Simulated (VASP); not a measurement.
# BN (I-4m2) in VASP: further runs

The runs below take BN through single point, with r2SCAN.

Program: VASP 6.6.1. These are calculated values, not measurements. Logs are shortened: lines on timing, memory, paths and dates and some standing lists are left out, and cuts for length are marked.

## (1) The cell of the first run

It takes space group I-4m2 (No. 119, tetragonal). Conventional cell: a = 2.947 Å, b = 2.947 Å, c = 2.709 Å, α = 90.00°, β = 90.00°, γ = 90.00°. B (site symmetry -4m2) has 4 N at 1.62 Å within 2.2 Å. Within 2.2 Å of N (site symmetry -4m2) lie 4 B at 1.62 Å.

## (2) Single point, r2SCAN

Contents of POSCAR:

```
BN
1.0
    0.0000000000      2.0835052870      1.3542784366
    2.0835052870      0.0000000000      1.3542784366
    2.0835052870      2.0835052870      0.0000000000
B N
1 1
Direct
    0.0000000000      0.0000000000      0.0000000000
    0.7500000000      0.7500000000      0.7500000000
```

Contents of INCAR.step1:

```
  PREC = Accurate
  ENCUT = 1460
  ISMEAR = 0
  SIGMA = 0.05
  LREAL = F
  LASPH = T
  NELM = 120
  NBANDS = 11
  GGA = PE
  ALGO = Normal
  EDIFF = 1E-5
  LWAVE = T
  LCHARG = F
  GGA_COMPAT = F
```

Contents of INCAR.step2:

```
  PREC = Accurate
  ENCUT = 1460
  EDIFF = 1E-6
  ISMEAR = 0
  SIGMA = 0.05
  LREAL = F
  LASPH = T
  NELM = 120
  ALGO = Normal
  ISIF = 2
  LWAVE = F
  LCHARG = F
  METAGGA = R2SCAN
  LMIXTAU = T
  NBANDS = 11
  ISTART = 1
  GGA_COMPAT = F
```

Contents of KPOINTS:

```
Automatic mesh
0
Gamma
  12 12 12
```

Potentials or basis: VASP PAW PBE potentials, release 64 (B_h, N_h).

Run with:

```bash
> cat potpaw_PBE.64/B_h/POTCAR potpaw_PBE.64/N_h/POTCAR > POTCAR
> cp INCAR.step1 INCAR
> mpirun -np 1 vasp_std > vasp.out
> cp INCAR.step2 INCAR
> mpirun -np 1 vasp_std > vasp.out
```

OUTCAR:

```text
PREC = Accurate
   ENCUT = 1460
   EDIFF = 1E-6
   ISMEAR = 0
   LREAL = F
   LASPH = T
   NELM = 120
   ISIF = 2
   METAGGA = R2SCAN
   ISTART = 1

 ion  position               nearest neighbor table
   1  0.000  0.000  0.000-
   2  0.750  0.750  0.750-

  LATTYP: Found a body centered tetragonal cell.
 ALAT       =     2.9465214342
 C/A-ratio  =     0.9192388156

  Lattice vectors:

 A1 = (   0.0000000000,  -2.0835052870,  -1.3542784366)
 A2 = (   0.0000000000,   2.0835052870,  -1.3542784366)
 A3 = (   2.0835052870,   0.0000000000,   1.3542784366)

Analysis of symmetry for initial positions (statically):
=====================================================================
 Subroutine PRICEL returns:
 Original cell was already a primitive cell.

 Routine SETGRP: Setting up the symmetry group for a
 body centered tetragonal supercell.

 Subroutine GETGRP returns: Found  8 space group operations
 (whereof  8 operations were pure point group operations)
 out of a pool of 16 trial point group operations.

The static configuration has the point symmetry D_2d.

Analysis of symmetry for dynamics (positions and initial velocities):
=====================================================================
 Subroutine PRICEL returns:
 Original cell was already a primitive cell.

 Routine SETGRP: Setting up the symmetry group for a
 body centered tetragonal supercell.

 Subroutine GETGRP returns: Found  8 space group operations
 (whereof  8 operations were pure point group operations)
 out of a pool of 16 trial point group operations.

The dynamic configuration has the point symmetry D_2d.

 Subroutine INISYM returns: Found  8 space group operations
 (whereof  8 operations are pure point group operations),
 and found     1 'primitive' translations

----------------------------------------------------------------------------------------

                                     Primitive cell

  volume of cell :      11.7578

  direct lattice vectors                    reciprocal lattice vectors
     0.000000000  2.083505287  1.354278437    -0.239980193  0.239980193  0.369200296
     2.083505287  0.000000000  1.354278437     0.239980193 -0.239980193  0.369200296
     2.083505287  2.083505287  0.000000000     0.239980193  0.239980193 -0.369200296

  length of vectors
     2.484967679  2.484967679  2.946521434     0.501487631  0.501487631  0.501487631

  position of ions in fractional coordinates (direct lattice)
     0.000000000  0.000000000  0.000000000
     0.750000000  0.750000000  0.750000000

  ion indices of the primitive-cell ions
   primitive index   ion index
                 1           1
                 2           2

----------------------------------------------------------------------------------------

 KPOINTS: Automatic mesh

Automatic generation of k-mesh.
 Grid dimensions read from file:
 generate k-points for:   12   12   12

 Generating k-lattice:

  Cartesian coordinates                     Fractional coordinates (reciprocal lattice)
    -0.019998349  0.019998349  0.030766691     0.083333333  0.000000000  0.000000000
     0.019998349 -0.019998349  0.030766691     0.000000000  0.083333333  0.000000000
     0.019998349  0.019998349 -0.030766691     0.000000000  0.000000000  0.083333333

  Length of vectors
     0.041790636  0.041790636  0.041790636

  Shift w.r.t. Gamma in fractional coordinates (k-lattice)
     0.000000000  0.000000000  0.000000000

 Subroutine IBZKPT returns following result:
 ===========================================

 Found    163 irreducible k-points:

 Following reciprocal coordinates:
            Coordinates               Weight
  0.000000  0.000000  0.000000      1.000000
  0.083333  0.000000  0.000000      8.000000
  0.166667  0.000000  0.000000      8.000000
  0.250000  0.000000  0.000000      8.000000
  0.333333  0.000000  0.000000      8.000000
  0.416667 -0.000000  0.000000      8.000000
[... 16 lines left out ...]
  0.500000  0.166667  0.000000      8.000000
 -0.416667  0.166667  0.000000      8.000000
 [... further k-points ...]
   k-points           NKPTS =    163   k-points in BZ     NKDIM =    163   number of bands    NBANDS=     11
   number of dos      NEDOS =    301   number of ions     NIONS =      2
   total plane-waves  NPLWV =  40960
   dimension x,y,z NGX =    32 NGY =   32 NGZ =   40
   dimension x,y,z NGXF=    64 NGYF=   64 NGZF=   80
   ions per type =               1   1
   NGX,Y,Z   is equivalent  to a cutoff of  21.41, 21.41, 22.57 a.u.
   NGXF,Y,Z  is equivalent  to a cutoff of  42.82, 42.82, 45.14 a.u.
 SYSTEM =  unknown system
   PREC   = accura    normal or accurate (medium, high low for compatibility)
   ISTART =      1    job   : 0-new  1-cont  2-samecut
   ICHARG =      0    charge: 1-file 2-atom 10-const
   ISPIN  =      1    spin polarized calculation?
   LNONCOLLINEAR =      F non collinear calculations
   LSORBIT =      F    spin-orbit coupling
   LASPH  =      T    aspherical Exc in radial PAW
   ENCUT  = 1460.0 eV 107.31 Ry   10.36 a.u.   7.74  7.74  9.18*2*pi/ulx,y,z
   NELM   =    120;   NELMIN=  2; NELMDL=  0     # of ELM steps
   EDIFF  = 0.1E-05   stopping-criterion for ELM
   LREAL  =      F    real-space projection
   EDIFFG = 0.1E-04   stopping-criterion for IOM
   NSW    =      0    number of steps for IOM
   IBRION =     -1    ionic relax: 0-MD 1-quasi-New 2-CG
   NFREE  =      0    steps in history (QN), initial steepest desc. (CG)
   ISIF   =      2    stress and relaxation
   ISYM   =      2    0-nonsym 1-usesym 2-fastsym
   POTIM  = 0.5000    time-step for ionic-motion
   TEBEG  =    0.0;   TEEND  =   0.0 temperature during run
   PSTRESS=    0.0 pullay stress
   NELECT =       8.0000    total number of electrons
   NUPDOWN=      -1.0000    fix difference up-down
   EMIN   =  10.00;   EMAX   =-10.00  energy-range for DOS
   EFERMI =   0.00;   METHOD = LEGACY
   ISMEAR =     0;   SIGMA  =   0.05  broadening in eV -4-tet -1-fermi 0-gaus
   EFERMI_NEDOS =   21; number of points for ismear=-14 and -15
   IALGO  =     38    algorithm
   IMIX   =      4    mixing-type and parameters
     AMIX     =   0.40;   BMIX     =  1.00
     AMIX_MAG =   1.60;   BMIX_MAG =  1.00
  volume/ion in A,a.u.               =       5.88        39.67
  Fermi-wavevector in a.u.,A,eV,Ry     =   1.439889  2.720996 28.208703  2.073281
  Thomas-Fermi vector in A             =   2.558695
   LORBIT       =      0    0 simple, 1 ext, 2 COOP (PROOUT), +10 PAW based schemes
   METAGGA = R2SCAN    functional components
   LHFCALC =     F    Hartree Fock is set to
   AEXX    =    0.0000 exact exchange contribution
   IVDW    =     0    specifies the selected vdW correction
   LEPSILON=     F    determine dielectric tensor
   LRPA    =     F    only Hartree local field effects (RPA)
 non-spin polarized calculation
 Gauss-broadening in eV      SIGMA  =   0.05
  energy-cutoff  :     1460.00
  volume of cell :       11.76
 maximum number of plane-waves:      1516
   NGX = 15   NGY = 15   NGZ = 19

 number of electron       8.0000000 magnetization

 Free energy of the ion-electron system (eV)
  ---------------------------------------------------
  ext. energy  EPLUGINS =         0.00000000
  ---------------------------------------------------
  free energy    TOTEN  =       -17.18933290 eV

  energy without entropy =      -17.18933290  energy(sigma->0) =      -17.18933290

 E-fermi :  11.4417     XC(G=0): -13.9328

 val. band max:       11.2839687703   @ k =   0.0000   0.0000   0.0000
 cond. band min:      11.6045582812   @ k =   0.4167   0.4167   0.0000
 fundamental gap:      0.3205895109
 Fermi energy:        11.4417065310

 k-point     1 :       0.0000    0.0000    0.0000
  band No.  band energies     occupation
      1     -11.9426      2.00000
      2       8.3814      2.00000
      3       8.3814      2.00000
      4      11.2840      1.99999
      5      18.7845      0.00000
      6      19.3143      0.00000
      7      21.5662      0.00000
      8      21.5662      0.00000
      9      28.4170      0.00000
     10      34.1095      0.00000
     11      35.1180      0.00000

 k-point     2 :       0.0833    0.0000    0.0000
  band No.  band energies     occupation
      1     -11.7439      2.00000
      2       7.9624      2.00000
      3       8.1070      2.00000
      4      10.8614      2.00000
      5      18.2103      0.00000
      6      19.8507      0.00000
      7      21.3950      0.00000
      8      21.8521      0.00000
      9      28.7012      0.00000
     10      32.9933      0.00000
     11      36.0836      0.00000

 k-point     3 :       0.1667    0.0000    0.0000
  band No.  band energies     occupation
      1     -11.1543      2.00000
      2       6.5686      2.00000
      3       7.4266      2.00000
      4      10.1286      2.00000
      5      17.0726      0.00000
      6      20.7814      0.00000
      7      20.8037      0.00000
      8      22.7317      0.00000
      9      29.9511      0.00000
     10      32.7345      0.00000
     11      37.1269      0.00000

 k-point     4 :       0.2500    0.0000    0.0000
  band No.  band energies     occupation
      1     -10.1998      2.00000
      2       4.3698      2.00000
      3       6.6203      2.00000
      4       9.5647      2.00000
      5      15.9525      0.00000
      6      19.8859      0.00000
      7      21.6582      0.00000
      8      24.0818      0.00000
      9      32.2100      0.00000
     10      33.2822      0.00000
     11      37.2278      0.00000
[... 239 lines left out ...]
 k-point    22 :       0.4167    0.1667    0.0000
  band No.  band energies     occupation
      1      -6.7644      2.00000
      2       0.2122      2.00000
      3       4.1682      2.00000
      4       7.2641      2.00000
      5      14.4057      0.00000
      6      20.3686      0.00000
      7      20.9166      0.00000
      8      25.0511      0.00000
      9      37.1665      0.00000
     10      37.6097      0.00000
     11      39.4143      0.00000

 k-point    23 :       0.5000    0.1667    0.0000
  band No.  band energies     occupation
      1      -6.3124      2.00000
      2      -0.5150      2.00000
      3       3.9145      2.00000
      4       7.3095      2.00000
      5      14.7741      0.00000
      6      20.8098      0.00000
      7      21.0455      0.00000
      8      25.2909      0.00000
      9      35.1549      0.00000
     10      37.7861      0.00000
     11      38.2219      0.00000

 k-point    24 :      -0.4167    0.1667    0.0000
  band No.  band energies     occupation
      1      -7.1664      2.00000
      2       0.5582      2.00000
      3       4.0168      2.00000
      4       7.4865      2.00000
      5      15.1706      0.00000
      6      21.4175      0.00000
      7      21.8307      0.00000
      8      24.8875      0.00000
      9      33.3183      0.00000
     10      35.5969      0.00000
     11      36.7643      0.00000

 [... further k-points ...]

------------------------ aborting loop because EDIFF is reached ----------------------------------------

  FORCE on cell =-STRESS in cart. coord.  units (eV):
  Direction    XX          YY          ZZ          XY          YZ          ZX
  --------------------------------------------------------------------------------------
  -------------------------------------------------------------------------------------
  Total       -4.4884717     -4.4884717      7.7403529      0.0000000     -0.0000000      0.0000000
  in kB     -611.6203109   -611.6203109   1054.7369763      0.0000000     -0.0000000      0.0000000
  external PRESSURE =     -56.1678818 kB  Pullay stress =       0.0000000 kB

 VOLUME and BASIS-vectors are now :
 -----------------------------------------------------------------------------
  energy-cutoff  :     1460.00
  volume of cell :       11.76
      direct lattice vectors                 reciprocal lattice vectors
     0.000000000  2.083505287  1.354278437    -0.239980193  0.239980193  0.369200296
     2.083505287  0.000000000  1.354278437     0.239980193 -0.239980193  0.369200296
     2.083505287  2.083505287  0.000000000     0.239980193  0.239980193 -0.369200296

 POSITION                                       TOTAL-FORCE (eV/Angst)
 -----------------------------------------------------------------------------------
      0.00000      0.00000      0.00000         0.000000      0.000000      0.000000
      3.12526      3.12526      2.03142        -0.000000     -0.000000      0.000000
 -----------------------------------------------------------------------------------
    total drift:                               -0.000006     -0.000006      0.000041

  FREE ENERGIE OF THE ION-ELECTRON SYSTEM (eV)
  ---------------------------------------------------
  free  energy   TOTEN  =       -17.1893328980 eV

  energy  without entropy=      -17.1893328964  energy(sigma->0) =      -17.18933290
```

Wall time 2.3 min (1 thread of Intel Xeon 6975P-C (Granite Rapids), shared host); peak memory 0.25 GiB.

Results:

| Quantity | Value |
| --- | --- |
| Free energy | -17.1893 eV |
| Pressure | -5.6 GPa |
| Band gap on the k mesh | 0.32 eV (least direct gap 5.72 eV) |

Stress tensor (GPa, compression positive):
```
-61.16   0.00   0.00
  0.00 -61.16   0.00
  0.00   0.00 105.47
```

Caveat: the stress differs along the axes, from -61 to 105 GPa; semilocal functionals underestimate gaps, and a narrow one can read as zero; the PAW data sets were made with another functional, which shifts forces and pressure a little. A k mesh can miss the band edges.

## (3) Single point, r2SCAN

Contents of POSCAR:

```
BN
1.0
    0.0000000000      1.6983947696      2.0380737236
    1.6983947696      0.0000000000      2.0380737236
    1.6983947696      1.6983947696      0.0000000000
B N
1 1
Direct
    0.0000000000      0.0000000000      0.0000000000
    0.7500000000      0.7500000000      0.7500000000
```

Contents of INCAR.step1:

```
ALGO = Normal ; EDIFF = 1E-5
ENCUT = 1460 ; GGA = PE
GGA_COMPAT = False ; ISMEAR = 0
LASPH = True ; LCHARG = False
LREAL = False ; LWAVE = True
NBANDS = 11 ; NELM = 120
PREC = Accurate ; SIGMA = 0.05
```

Contents of INCAR.step2:

```
ALGO = Normal ; EDIFF = 1E-6
ENCUT = 1460 ; GGA_COMPAT = False
ISIF = 2 ; ISMEAR = 0
ISTART = 1 ; LASPH = True
LCHARG = True ; LELF = True
LMIXTAU = True ; LREAL = False
LVHAR = True ; LWAVE = False
METAGGA = R2SCAN ; NBANDS = 11
NELM = 120 ; PREC = Accurate
SIGMA = 0.05
```

Contents of KPOINTS:

```
k-points
0
Gamma
  12 12 12
```

Potentials or basis: VASP PAW PBE potentials, release 64 (B_h, N_h).

Run with:

```bash
> cat potpaw_PBE.64/B_h/POTCAR potpaw_PBE.64/N_h/POTCAR > POTCAR
> cp INCAR.step1 INCAR
> mpirun -np 1 vasp_std > vasp.out
> cp INCAR.step2 INCAR
> mpirun -np 1 vasp_std > vasp.out
```

Wall time 3.1 min (1 thread of Intel Xeon Platinum 8488C (Sapphire Rapids), shared host); peak memory 0.25 GiB.

It converged, with:

```
Free energy            : -18.5846 eV
Pressure               : 0.3 GPa
Band gap on the k mesh : 3.28 eV (least direct gap 7.60 eV)
```

Stress tensor (GPa, compression positive):
```
 49.87   0.00   0.00
  0.00  49.87   0.00
  0.00   0.00 -98.93
```

Levels at points of the mesh, in eV from the valence-band top:
```csv
k point,band 1,band 2,band 3,band 4,band 5,band 6,band 7,band 8
"(0.00, 0.00, 0.00)",-22.15,-2.46,0.00,0.00,8.59,8.59,9.78,9.95
"(0.50, 0.00, 0.00)",-17.71,-11.86,-4.38,-1.13,6.47,11.72,13.29,15.67
"(0.50, 0.50, 0.00)",-17.75,-11.86,-4.02,-4.02,6.67,12.02,17.83,17.83
"(0.50, 0.00, 0.50)",-15.56,-9.20,-6.54,-6.51,3.28,7.76,15.97,18.47
```

Caveat: the stress differs along the axes, from -99 to 50 GPa; the PAW data sets were made with another functional, which shifts forces and pressure a little. A k mesh can miss the band edges.

[end of part 1 of 2]
